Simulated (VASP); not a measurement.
A run of VASP 6.6.1 is set up as follows.

File INCAR:

```
ALGO = Normal ; EDIFF = 1E-6
ENCUT = 520 ; GGA = PS
ISIF = 2 ; ISMEAR = 0
LASPH = True ; LCHARG = False
LREAL = False ; LWAVE = False
NBANDS = 17 ; NELM = 80
PREC = Accurate ; SIGMA = 0.05
```

Contents of KPOINTS:

```
k-points
0
Gamma
  10 10 8
```

Contents of POSCAR:

```
BiP
1.0
    3.8815472170      0.0000000000      0.0000000000
   -1.9407736085      3.3615184959      0.0000000000
    0.0000000000      0.0000000000      3.7576891367
Bi P
1 1
Direct
    0.0000000000      0.0000000000      0.0000000000
    0.6666666667      0.3333333333      0.5000000000
```

Potentials or basis: VASP PAW PBE potentials, release 64 (Bi_d, P).

The run is started by

```bash
$ cat potpaw_PBE.64/Bi_d/POTCAR potpaw_PBE.64/P/POTCAR > POTCAR
$ mpirun -np 1 vasp_std > vasp.out
```

Question: What does it give for the pressure?

Answer: -1.2 GPa.

Question: Predict the band gap on the k mesh.

Answer: Zero (bands 10 and 11 overlap by 2.92 eV).

Caveat: the PAW data sets were made with another functional, which shifts forces and pressure a little; spin-orbit coupling is left out, which moves the levels of the heavy elements.

Cost: the PBEsol single point behind this (2 atoms in its input) took 44 s (wall time) on one MPI rank of Intel Xeon 8481C. The host was shared with other jobs, which can slow a run.
